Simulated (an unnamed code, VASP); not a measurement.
# One calculation of Al2Cu, two programs

```
Al Cu
1.0
    -2.02463    2.02463    2.79144
     2.02463   -2.02463    2.79144
     2.02463    2.02463   -2.79144
Al Cu
2 1
Direct
  0.75000 0.25000 0.50000
  0.25000 0.75000 0.50000
  0.50000 0.50000 0.00000
```

Change from the starting cell: strain -0.0250 x Voigt [0, 0, 1, 0, 0, 0], atoms carried along.

Alike in both runs: task single point; functional PBEsol; k mesh 16 × 16 × 16; occupations gaussian, width 0.15 eV; no spin polarisation.

|  | VASP | unnamed code |
| --- | --- | --- |
| version | VASP 6.6.1 | unnamed code |
| potentials or method | VASP PAW PBE potentials, release 64 (Al, Cu) | scalar-relativistic, plane waves, PAW |
| plane-wave cutoff (eV) | 520 | 420 |
| valence electrons in the cell | 17 | 25 |

|  | VASP | unnamed code | unnamed code less VASP |
| --- | --- | --- | --- |
| gap on the k mesh at the Fermi level (eV) | none | none | - |
| pressure (GPa) | 3.1 | 2.9 | -0.26 |
| traceless stress, the component that is largest in VASP (GPa) | 1.98 | 1.98 | 0.000 |

VASP's potentials were made for PBE, not for PBEsol. A gap of «none» marks a metal or a gap that the smearing closes. VASP's potentials hold 17 valence electrons a cell and the unnamed code's 25, so a difference there can come from the potentials and not from the codes.

Run times:

- unnamed code: 4.5 s of wall time on 1 thread of an AMD EPYC 9R45 (Zen 5), started by `dft run input.yaml --threads 1 --pin off --max-ram 2560MiB --backend cpu --events-out ev --progress --plain --runs-dir out`.

Each run was timed once on a shared host, so it is rough. A time includes anything else that the run computed. The unnamed code was a development build.
